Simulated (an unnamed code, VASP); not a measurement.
## One calculation of CuO, two programs

```
CELL_PARAMETERS angstrom
2.31020 -1.68817 0.00000
2.31020 1.68817 0.00000
-0.83854 0.00000 4.98951
ATOMIC_POSITIONS crystal
Cu 0.50000 0.00000 0.50000
Cu 0.00000 0.50000 0.00000
O 0.41840 0.58160 0.75000
O 0.58160 0.41840 0.25000
```

Alike in both runs: task single point; functional PBE; dispersion D3(BJ); k mesh 10 × 10 × 5; occupations fermi-dirac, width 0.05 eV; no spin polarisation.

|  | VASP | unnamed code |
| --- | --- | --- |
| version | VASP 6.6.1 | unnamed code |
| potentials or method | VASP PAW PBE potentials, release 64 (Cu_sv_GW, O) | unnamed-code PAW |
| plane-wave cutoff (eV) | 820 | 420 |
| valence electrons in the cell | 50 | 50 |

The unnamed code gave:

| Property | Result |
| --- | --- |
| gap on the k mesh at the Fermi level (eV) | none |
| pressure (GPa) | 9.2 |
| traceless stress, the component that is largest in VASP (GPa) | -2.25 |
| rms of the force components (eV/Å) | 0.052 |

Which values does VASP return?

gap on the k mesh at the Fermi level (eV): none; pressure (GPa): 8.4; traceless stress, the component that is largest in VASP (GPa): -2.24; rms of the force components (eV/Å): 0.048.

Atom by atom the forces differ by 0.004 eV/Å (rms over components). A gap of «none» marks a metal or a gap that the smearing closes.

Time and hardware:

|  | VASP | unnamed code |
| --- | --- | --- |
| wall time | not given | 4.1 s |
| run on | 1 core | 2 threads |
| processor | Intel Xeon Platinum 8375C (Ice Lake) | Intel Xeon Platinum 8259CL (Skylake/Cascade Lake) |
| launch command | `mpirun -np 1 vasp_std > vasp.out` | `dft run input.yaml --threads 2 --pin off --max-ram 5120MiB --backend cpu --events-out ev --progress --plain --runs-dir out` |

Each run was timed once on a shared host, so it is rough. A time includes anything else that the run computed. The unnamed code was a development build.
